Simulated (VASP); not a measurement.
# C in VASP: further runs, part 2 of 3

VASP 6.6.1. The steps go on from the part before.

### 3 Electric field gradients, LDA (5.79 Å³/atom)

This run uses another cell than the first one, of 5.79 Å³/atom.

Input file INCAR:

```
SYSTEM = C
ALGO = Normal
EDIFF = 1E-8
ENCUT = 1000
GGA = CA
GGA_COMPAT = .False.
ISIF = 2
ISMEAR = -1
LASPH = .True.
LCHARG = .False.
LEFG = .True.
LREAL = .False.
LWAVE = .False.
NBANDS = 11
NELM = 120
PREC = Accurate
SIGMA = 0.08
```

Input file KPOINTS:

```
k-points
0
Gamma
  20 20 20
  0 0 0
```

Input file POSCAR:

```
C
1.0
    0.0000000000      1.7952109402      1.7952109402
    1.7952109402      0.0000000000      1.7952109402
    1.7952109402      1.7952109402      0.0000000000
C
2
Direct
    0.5000000000      0.5000000000      0.5000000000
    0.7500000000      0.7500000000      0.7500000000
```

Potentials or basis: VASP PAW LDA potentials, release 64 (C_h).

Launch:

```bash
cat potpaw_LDA.64/C_h/POTCAR > POTCAR
mpirun -np 1 vasp_std > vasp.out
```

OUTCAR:

```text
SYSTEM = C
   EDIFF = 1E-8
   ENCUT = 1000
   GGA = CA
   ISIF = 2
   ISMEAR = -1
   LASPH = .True.
   LREAL = .False.
   NELM = 120
   PREC = Accurate

 ion  position               nearest neighbor table
   1  0.500  0.500  0.500-
   2  0.750  0.750  0.750-

  LATTYP: Found a face centered cubic cell.
 ALAT       =     3.5904218804

  Lattice vectors:

 A1 = (   0.0000000000,   1.7952109402,   1.7952109402)
 A2 = (   1.7952109402,   0.0000000000,   1.7952109402)
 A3 = (   1.7952109402,   1.7952109402,   0.0000000000)

Analysis of symmetry for initial positions (statically):
=====================================================================
 Subroutine PRICEL returns:
 Original cell was already a primitive cell.

 Routine SETGRP: Setting up the symmetry group for a
 face centered cubic supercell.

 Subroutine GETGRP returns: Found 48 space group operations
 (whereof 24 operations were pure point group operations)
 out of a pool of 48 trial point group operations.

The static configuration has the point symmetry T_d .
 The point group associated with its full space group is O_h .

Analysis of symmetry for dynamics (positions and initial velocities):
=====================================================================
 Subroutine PRICEL returns:
 Original cell was already a primitive cell.

 Routine SETGRP: Setting up the symmetry group for a
 face centered cubic supercell.

 Subroutine GETGRP returns: Found 48 space group operations
 (whereof 24 operations were pure point group operations)
 out of a pool of 48 trial point group operations.

The dynamic configuration has the point symmetry T_d .
 The point group associated with its full space group is O_h .

 Subroutine INISYM returns: Found 48 space group operations
 (whereof 24 operations are pure point group operations),
 and found     1 'primitive' translations

----------------------------------------------------------------------------------------

                                     Primitive cell

  volume of cell :      11.5711

  direct lattice vectors                    reciprocal lattice vectors
     0.000000000  1.795210940  1.795210940    -0.278518802  0.278518802  0.278518802
     1.795210940  0.000000000  1.795210940     0.278518802 -0.278518802  0.278518802
     1.795210940  1.795210940  0.000000000     0.278518802  0.278518802 -0.278518802

  length of vectors
     2.538811659  2.538811659  2.538811659     0.482408716  0.482408716  0.482408716

  position of ions in fractional coordinates (direct lattice)
     0.500000000  0.500000000  0.500000000
     0.750000000  0.750000000  0.750000000

  ion indices of the primitive-cell ions
   primitive index   ion index
                 1           1
                 2           2

----------------------------------------------------------------------------------------

 KPOINTS: k-points
[... 82 lines left out ...]
   EFERMI =   0.00;   METHOD = LEGACY
   ISMEAR =    -1;   SIGMA  =   0.08  broadening in eV -4-tet -1-fermi 0-gaus
   EFERMI_NEDOS =   21; number of points for ismear=-14 and -15
   IALGO  =     38    algorithm
   IMIX   =      4    mixing-type and parameters
     AMIX     =   0.40;   BMIX     =  1.00
     AMIX_MAG =   1.60;   BMIX_MAG =  1.00
  volume/ion in A,a.u.               =       5.79        39.04
  Fermi-wavevector in a.u.,A,eV,Ry     =   1.447591  2.735551 28.511294  2.095521
  Thomas-Fermi vector in A             =   2.565529
   LORBIT       =      0    0 simple, 1 ext, 2 COOP (PROOUT), +10 PAW based schemes
   GGA     = CA    functional components
   LHFCALC =     F    Hartree Fock is set to
   AEXX    =    0.0000 exact exchange contribution
   IVDW    =     0    specifies the selected vdW correction
   LEPSILON=     F    determine dielectric tensor
   LRPA    =     F    only Hartree local field effects (RPA)
 non-spin polarized calculation
  energy-cutoff  :     1000.00
  volume of cell :       11.57
 maximum number of plane-waves:       869
 NGX is ok and might be reduce to    28

 number of electron       8.0000000 magnetization

 Free energy of the ion-electron system (eV)
  ---------------------------------------------------
  ext. energy  EPLUGINS =         0.00000000
  ---------------------------------------------------
  free energy    TOTEN  =       -20.23263157 eV

  energy without entropy =      -20.23263157  energy(sigma->0) =      -20.23263157

 E-fermi :  11.9521     XC(G=0): -13.5517

 val. band max:       10.5554412892   @ k =   0.0000   0.0000   0.0000
 cond. band min:      14.6111569833   @ k =   0.3500   0.3500   0.0000
 fundamental gap:      4.0557156942
 Fermi energy:        11.9520517082

 k-point     1 :       0.0000    0.0000    0.0000
  band No.  band energies     occupation
      1     -10.5018      2.00000
      2      10.5554      2.00000
      3      10.5554      2.00000
      4      10.5554      2.00000
      5      16.0429      0.00000
      6      16.0429      0.00000
      7      16.0429      0.00000
      8      23.6542      0.00000
      9      29.3027      0.00000
     10      36.9554      0.00000
     11      36.9554      0.00000
[... 309 lines left out ...]
 k-point    24 :      -0.3500    0.0500    0.0000
  band No.  band energies     occupation
      1      -6.8698      2.00000
      2       0.3970      2.00000
      3       7.6113      2.00000
      4       8.2585      2.00000
      5      18.6764      0.00000
      6      18.9712      0.00000
      7      19.3092      0.00000
      8      25.4150      0.00000
      9      31.0361      0.00000
     10      33.1159      0.00000
     11      34.3808      0.00000

 [... further k-points ...]

------------------------ aborting loop because EDIFF is reached ----------------------------------------

  FORCE on cell =-STRESS in cart. coord.  units (eV):
  Direction    XX          YY          ZZ          XY          YZ          ZX
  --------------------------------------------------------------------------------------
  -------------------------------------------------------------------------------------
  Total       -1.4571634     -1.4571634     -1.4571634     -0.0000000     -0.0000000     -0.0000000
  in kB     -201.7633989   -201.7633989   -201.7633989     -0.0000000     -0.0000000     -0.0000000
  external PRESSURE =    -201.7633989 kB  Pullay stress =       0.0000000 kB

 VOLUME and BASIS-vectors are now :
 -----------------------------------------------------------------------------
  energy-cutoff  :     1000.00
  volume of cell :       11.57
      direct lattice vectors                 reciprocal lattice vectors
     0.000000000  1.795210940  1.795210940    -0.278518802  0.278518802  0.278518802
     1.795210940  0.000000000  1.795210940     0.278518802 -0.278518802  0.278518802
     1.795210940  1.795210940  0.000000000     0.278518802  0.278518802 -0.278518802

 POSITION                                       TOTAL-FORCE (eV/Angst)
 -----------------------------------------------------------------------------------
      1.79521      1.79521      1.79521        -0.000000     -0.000000     -0.000000
      2.69282      2.69282      2.69282         0.000000      0.000000      0.000000
 -----------------------------------------------------------------------------------
    total drift:                                0.000000      0.000000     -0.000000

  FREE ENERGIE OF THE ION-ELECTRON SYSTEM (eV)
  ---------------------------------------------------
  free  energy   TOTEN  =       -20.2326315673 eV

  energy  without entropy=      -20.2326315672  energy(sigma->0) =      -20.23263157

 Electric field gradients (V/A^2)
---------------------------------------------------------------------
 ion       V_xx      V_yy      V_zz      V_xy      V_xz      V_yz
---------------------------------------------------------------------
   1      -0.000    -0.000    -0.000    -0.000    -0.000    -0.000
   2      -0.000    -0.000    -0.000    -0.000    -0.000    -0.000
---------------------------------------------------------------------

 Electric field gradients after diagonalization (V/A^2)
 (convention: |V_zz| > |V_xx| > |V_yy|)
----------------------------------------------------------------------
 ion       V_xx      V_yy      V_zz     asymmetry (V_yy - V_xx)/ V_zz
----------------------------------------------------------------------
   1       0.000     0.000    -0.000       0.000
   2       0.000     0.000    -0.000       0.000
----------------------------------------------------------------------

           NMR quadrupolar parameters

 Cq : quadrupolar parameter    Cq=e*Q*V_zz/h
 eta: asymmetry parameters     (V_yy - V_xx)/ V_zz
 Q  : nuclear electric quadrupole moment in mb (millibarn)
----------------------------------------------------------------------
 ion       Cq(MHz)       eta       Q (mb)
----------------------------------------------------------------------
   1      -0.000       0.000       1.000
   2      -0.000       0.000       1.000
----------------------------------------------------------------------
```

Wall time 40 s (1 thread of Intel Xeon Platinum 8488C (Sapphire Rapids), shared host); peak memory 0.18 GiB.

Results:

```yaml
Free_energy: -20.2326 eV
Pressure: -20.2 GPa
Band_gap_on_the_k_mesh: 4.06 eV (least direct gap 5.49 eV)
Largest_electric_field_gradient_by_atom: under 0.05 V/Å² on every atom
```

Caveat: the cell stands under tension.

### 4 Electric field gradients, LDA (equal xy, yz and zx shear strains of +3 %)

Input file INCAR:

```
SYSTEM = C
ALGO = Normal
EDIFF = 1E-8
ENCUT = 1000
GGA_COMPAT = .FALSE.
ISIF = 2
ISMEAR = -1
LASPH = .TRUE.
LCHARG = .FALSE.
LEFG = .TRUE.
LREAL = .FALSE.
LWAVE = .FALSE.
NBANDS = 11
NELM = 120
PREC = Accurate
SIGMA = 0.08
```

Input file KPOINTS:

```
k-points
0
G
  20 20 20
  0 0 0
```

Input file POSCAR:

```
C
1.0
    0.0535020000      1.8101510000      1.8101510000
    1.8101510000      0.0535020000      1.8101510000
    1.8101510000      1.8101510000      0.0535020000
C
2
Direct
    0.5000000000      0.5000000000      0.5000000000
    0.7500000000      0.7500000000      0.7500000000
```

Potentials or basis: VASP PAW LDA potentials, release 64 (C_h).

Launch:

```bash
cat potpaw_LDA.64/C_h/POTCAR > POTCAR
mpirun -np 1 vasp_std > vasp.out
```

OUTCAR:

```text
SYSTEM = C
   EDIFF = 1E-8
   ENCUT = 1000
   ISIF = 2
   ISMEAR = -1
   LASPH = .TRUE.
   LREAL = .FALSE.
   NELM = 120
   PREC = Accurate

 ion  position               nearest neighbor table
   1  0.500  0.500  0.500-
   2  0.750  0.750  0.750-

  LATTYP: Found a trigonal (rhomboedric) cell.
 ALAT       =     2.5604991212
 COS(alpha) =     0.5293254421

  Lattice vectors:

 A1 = (   0.0535020000,   1.8101510000,   1.8101510000)
 A2 = (   1.8101510000,   0.0535020000,   1.8101510000)
 A3 = (   1.8101510000,   1.8101510000,   0.0535020000)

Analysis of symmetry for initial positions (statically):
[... 547 lines left out ...]
  free  energy   TOTEN  =       -20.2043097382 eV

  energy  without entropy=      -20.2043097382  energy(sigma->0) =      -20.20430974

 Electric field gradients (V/A^2)
---------------------------------------------------------------------
 ion       V_xx      V_yy      V_zz      V_xy      V_xz      V_yz
---------------------------------------------------------------------
   1       0.000     0.000    -0.000     3.232     3.232     3.232
   2      -0.000     0.000    -0.000     3.232     3.232     3.232
---------------------------------------------------------------------

 Electric field gradients after diagonalization (V/A^2)
 (convention: |V_zz| > |V_xx| > |V_yy|)
----------------------------------------------------------------------
 ion       V_xx      V_yy      V_zz     asymmetry (V_yy - V_xx)/ V_zz
----------------------------------------------------------------------
   1      -3.232    -3.232     6.463       0.000
   2      -3.232    -3.232     6.463       0.000
----------------------------------------------------------------------

           NMR quadrupolar parameters

 Cq : quadrupolar parameter    Cq=e*Q*V_zz/h
 eta: asymmetry parameters     (V_yy - V_xx)/ V_zz
 Q  : nuclear electric quadrupole moment in mb (millibarn)
----------------------------------------------------------------------
 ion       Cq(MHz)       eta       Q (mb)
----------------------------------------------------------------------
   1       0.016       0.000       1.000
   2       0.016       0.000       1.000
----------------------------------------------------------------------
```

stdout:

```text
POSCAR found type information on POSCAR C
 POSCAR found :  1 types and       2 ions
 scaLAPACK will be used
 LDA part: xc-table for (Slater(with rela. corr.)+CA(PZ))
 , standard interpolation
 POSCAR, INCAR and KPOINTS ok, starting setup
 FFT: planning ... GRIDC
 FFT: planning ... GRID_SOFT
 FFT: planning ... GRID
 WAVECAR not read
 entering main loop
ion   1

ion   2
```

Run time: 4.8 min. Hardware: 1 thread of AMD EPYC 7R13 (Zen 3), shared host; peak memory 0.26 GiB.

Results:

```
Free energy                             : -20.2043 eV
Pressure                                : -10.8 GPa
Largest force                           : 0.025 eV/Å
Band gap on the k mesh                  : 3.99 eV (least direct gap 4.51 eV)
Largest electric field gradient by atom : C +6.5 V/Å²
```

Forces on the atoms (eV/Å):
```
C    0.014  0.014  0.014
C   -0.014 -0.014 -0.014
```

Levels at points of the mesh, in eV from the valence-band top:
```
           k point  band 2  band 3  band 4  band 5  band 6  band 7
(0.00, 0.00, 0.00)   -0.09    0.00    0.00    4.51    5.98    5.98
(0.50, 0.00, 0.00)  -13.41   -3.00   -2.88    7.50    8.76    8.99
(0.50, 0.50, 0.00)  -12.50   -6.59   -6.02    4.12    5.28   16.44
(0.50, 0.50, 0.50)  -13.35   -2.41   -2.41    8.62    8.62   10.03
```

Electric field gradients, principal values (V/Å²):
| atom | least | middle | greatest (by size) |
| --- | --- | --- | --- |
| 1 C | -3.232 | -3.232 | 6.463 |
| 2 C | -3.232 | -3.232 | 6.463 |

Caveat: the cell differs from its parent crystal (equal xy, yz and zx shear strains of +3 %); the cell stands under tension; without QUAD_EFG the Cq values of the log hold for a quadrupole moment of 1 mb, not for the nuclei. A k mesh can miss the band edges.

(Continued in part 3 of 3.)
